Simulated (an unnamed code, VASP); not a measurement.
Two plane-wave programs on BaHfO3

```
CELL_PARAMETERS angstrom
4.15812 0.00000 0.00000
0.00000 4.15812 0.00000
0.00000 0.00000 4.15812
ATOMIC_POSITIONS crystal
Ba 0.50000 0.50000 0.50000
Hf 0.00000 0.00000 0.00000
O 0.00000 0.50000 0.00000
O 0.50000 0.00000 0.00000
O 0.00000 0.00000 0.50000
```

Alike in both runs: task single point; functional PBEsol; k mesh 4 × 4 × 4; occupations gaussian, width 0.02 eV; no spin polarisation.

```csv
,VASP,unnamed code
version,VASP 6.6.1,unnamed code
potentials or method,"VASP PAW PBE potentials, release 64 (Ba_sv, Hf_pv, O)","scalar-relativistic, plane waves, PAW"
plane-wave cutoff (eV),600,420
valence electrons in the cell,38,54
```

VASP gave:

```
gap on the k mesh at the Fermi level (eV) : 3.49
least direct gap on the mesh (eV)         : 3.69
pressure (GPa)                            : -0.5
```

Task: Estimate the unnamed code's values.

Result: gap on the k mesh at the Fermi level (eV): 3.58; least direct gap on the mesh (eV): 3.66; pressure (GPa): 0.0.

VASP's potentials were made for PBE, not for PBEsol, and the unnamed code warns of the same on its side. VASP's potentials hold 38 valence electrons a cell and the unnamed code's 54, so a difference there can come from the potentials and not from the codes.

Neither program's run includes spin-orbit coupling.

How long it took:

- unnamed code: 1.3 s of wall time on 2 threads of an Intel Xeon at 2.3 GHz, started by `dft run input.yaml --threads 2 --pin off --max-ram 6144MiB --backend cpu --events-out ev --progress --plain --runs-dir out`.

Each run was timed once on a host shared with other jobs, which can slow it. A time includes anything else that the run computed. The unnamed code was a development build. These times show the scale of the cost.
